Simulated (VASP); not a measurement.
The system is BaS.

```
Ba S
1.0
     3.83376    0.00000    0.00000
     0.00000    3.83376    0.00000
     0.00000    0.00000    3.83376
Ba S
1 1
Cartesian
  0.0000 0.0000 0.0000
  1.9169 1.9169 1.9169
```

Base run:

- Program: VASP 6.6.1
- Functional: PBE
- Potentials or basis: VASP PAW PBE potentials, release 64 (Ba_sv, S)
- Cutoff: 500 eV
- k mesh: 8 × 8 × 8
- Occupations: gaussian, width 0.01 eV
- Spin: no spin polarisation

Its results: band gap on the k mesh 1.44 eV (least direct gap 1.55 eV); pressure 1.2 GPa.

Question: After a change of settings the same cell gave: band gap on the k mesh 1.15 eV (least direct gap 1.28 eV); pressure 4.3 GPa. Which change was it?
A. functional from PBE to HSE06; cutoff from 500 eV to 400 eV; k mesh from 8 × 8 × 8 to 4 × 4 × 4
B. functional from PBE to r2SCAN; cutoff from 500 eV to 550 eV; k mesh from 8 × 8 × 8 to 4 × 4 × 4
C. k mesh from 8 × 8 × 8 to 2 × 2 × 2

Answer: C.

Caveats: some runs use coarse meshes; the structure was generated, so it needn't be the stable form of BaS; spin-orbit coupling is left out, which moves the levels of the heavy elements.

Wall times with 2 atoms in the input: PBE single point (2 runs), 3.3 to 15 s each; r2SCAN single point, 31 s; HSE06 single point, 3.4 min. They ran on one MPI rank of AMD EPYC 7R13 (Zen 3). Launch command: `mpirun -np 1 vasp_std > vasp.out`. This isn't a like-for-like benchmark. The hosts were shared with other jobs.
